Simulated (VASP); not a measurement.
HAu3O: single point with PBEsol

Crystal: HAu3O.

```
O H Au
1.0
     4.62940    0.00000    0.00000
     0.00000    4.62940    0.00000
     0.00000    0.00000    4.62940
O H Au
1 1 3
Direct
  0.00000 0.00000 0.00000
  0.50000 0.50000 0.50000
  0.50000 0.50000 0.00000
  0.50000 0.00000 0.50000
  0.00000 0.50000 0.50000
```

```yaml
Program: VASP 6.6.1
Task: single point
Functional: PBEsol
Potentials_or_basis: VASP PAW PBE potentials, release 64 (O, H, Au)
Cutoff: 600 eV
k_mesh: 4 × 4 × 4
Occupations: gaussian, width 0.05 eV
Spin: no spin polarisation
Dipole_correction: no
Further_INCAR_settings: ALGO = Normal; EDIFF = 1e-06; NBANDS = 28
```

```yaml
Pressure: -20.4 GPa
Band_gap_on_the_k_mesh: 0.16 eV (least direct gap 0.27 eV)
```

Levels at points of the mesh, in eV from the valence-band top:
| k point | band 16 | band 17 | band 18 | band 19 | band 20 | band 21 | band 22 | band 23 | band 24 | band 25 |
| --- | --- | --- | --- | --- | --- | --- | --- | --- | --- | --- |
| (0.00, 0.00, 0.00) | -1.44 | -1.42 | -0.76 | -0.76 | -0.76 | 3.29 | 3.29 | 3.53 | 3.53 | 3.53 |
| (0.50, 0.00, 0.00) | -1.96 | -1.90 | -1.44 | -0.21 | -0.21 | 0.28 | 3.32 | 3.78 | 4.78 | 4.78 |
| (0.50, 0.50, 0.00) | -1.85 | -1.78 | -0.86 | -0.86 | 0.00 | 1.11 | 1.11 | 2.95 | 2.99 | 7.36 |
| (0.50, 0.50, 0.50) | -1.51 | -1.51 | -1.10 | -1.10 | -1.10 | 1.22 | 1.22 | 1.22 | 4.15 | 4.15 |

Run time: 52 s on 1 thread of Intel(R) Xeon(R) Processor (Emerald Rapids), on a shared host, peak memory 0.25 GiB.

Caveat: the cell stands under tension; the PAW data sets were made with another functional, which shifts forces and pressure a little; spin-orbit coupling is left out, which moves the levels of the heavy elements. A k mesh can miss the band edges.
